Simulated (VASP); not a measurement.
Wanted: the native input for a VASP 6.6.1 run.

- Task: single point
- Functional: HSE06
- Potentials or basis: VASP PAW PBE potentials, release 64 (Cd, Se)
- Cutoff: 520 eV
- k mesh: 6 × 6 × 6
- Occupations: gaussian, width 0.01 eV
- Spin: no spin polarisation
- Dipole correction: no
- Grid for exact exchange (PRECFOCK): Normal
- Further INCAR settings: ALGO = Normal; EDIFF = 1e-06; NBANDS = 16
- Share of exact exchange: 0.25
- Screening parameter: 0.2079 1/Å

The system is CdSe.

```
CELL_PARAMETERS angstrom
0.00000 3.00397 3.00397
3.00397 0.00000 3.00397
3.00397 3.00397 0.00000
ATOMIC_POSITIONS crystal
Cd 0.00000 0.00000 0.00000
Se 0.25000 0.25000 0.25000
```

These files were run (other wordings do the same):

POSCAR

```
CdSe
1.0
    0.0000000000      3.0039651698      3.0039651698
    3.0039651698      0.0000000000      3.0039651698
    3.0039651698      3.0039651698      0.0000000000
Cd Se
1 1
Direct
    0.0000000000      0.0000000000      0.0000000000
    0.2500000000      0.2500000000      0.2500000000
```

INCAR.step1

```
SYSTEM = CdSe
ALGO = Normal ; EDIFF = 1E-5
ENCUT = 520 ; GGA = PE
ISIF = 2 ; ISMEAR = 0
LASPH = .True. ; LCHARG = .False.
LREAL = .False. ; LWAVE = .True.
NBANDS = 16 ; NELM = 60
PREC = Accurate ; SIGMA = 0.01
```

INCAR.step2

```
SYSTEM = CdSe
ALGO = Normal ; EDIFF = 1E-6
ENCUT = 520 ; GGA = PE
HFSCREEN = 0.2079 ; ISIF = 2
ISMEAR = 0 ; ISTART = 1
LASPH = .True. ; LCHARG = .False.
LHFCALC = .True. ; LREAL = .False.
LWAVE = .False. ; NBANDS = 16
NELM = 60 ; PREC = Accurate
PRECFOCK = Normal ; SIGMA = 0.01
```

KPOINTS

```
k-points
0
Gamma
  6 6 6
  0 0 0
```

Potentials or basis: VASP PAW PBE potentials, release 64 (Cd, Se).

The run is started by

```bash
$ cat potpaw_PBE.64/Cd/POTCAR potpaw_PBE.64/Se/POTCAR > POTCAR
$ cp INCAR.step1 INCAR
$ mpirun -np 1 vasp_std > vasp.out
$ cp INCAR.step2 INCAR
$ mpirun -np 1 vasp_std > vasp.out
```

Results of the run:

The pressure is 4.2 GPa and the band gap on the k mesh is 1.64 eV.

Caveat: the cell stands under pressure; the PAW data sets were made with another functional, which shifts forces and pressure a little.

Run time: 53 min on 1 thread of Intel(R) Xeon(R) Platinum 8259CL CPU @ 2.50GHz (Skylake/Cascade Lake) (shared host), peak memory 0.31 GiB.
